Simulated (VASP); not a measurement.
Here is a VASP 6.6.1 calculation.

File INCAR:

```
SYSTEM = Rh
PREC = Accurate ; ENCUT = 500
EDIFF = 1E-7 ; ISMEAR = 0
SIGMA = 0.1 ; LREAL = .FALSE.
LASPH = .TRUE. ; NELM = 120
ALGO = Normal ; ISIF = 3
LWAVE = .FALSE. ; LCHARG = .FALSE.
GGA = PS ; IBRION = 2
NSW = 60 ; EDIFFG = -0.02
GGA_COMPAT = .FALSE. ; NELMIN = 4
```

Contents of KPOINTS:

```
Automatic mesh
0
G
  8 8 8
  0 0 0
```

Contents of POSCAR:

```
Rh
1.0
    0.0000000000      1.8978500000      1.8978500000
    1.8978500000      0.0000000000      1.8978500000
    1.8978500000      1.8978500000      0.0000000000
Rh
1
Direct
    0.0000000000      0.0000000000      0.0000000000
```

Potentials or basis: VASP PAW PBE potentials, release 64 (Rh_pv).

The run is started by

```sh
$ cat potpaw_PBE.64/Rh_pv/POTCAR > POTCAR
$ mpirun -np 1 vasp_std > vasp.out
```

Q: Estimate the space group after relaxing (to 0.1 Å).

A: Fm-3m (No. 225).

Q: What does it give for the relaxed cell?

A: a = 2.676 Å, b = 2.676 Å, c = 2.676 Å, α = 60.00°, β = 60.00°, γ = 60.00°.

Q: Estimate the band gap on the k mesh.

A: Zero (an odd number of electrons rules out a gap without spin polarisation).

Final structure:
```
Rh
1.0
     0.00000    1.89195    1.89195
     1.89195    0.00000    1.89195
     1.89195    1.89195    0.00000
Rh
1
Direct
  0.00000 0.00000 0.00000
```

Run time: the PBEsol cell relaxation behind this needed 20 s of wall time on one MPI rank of Intel Xeon 8481C. The host was shared, so the time is rough.
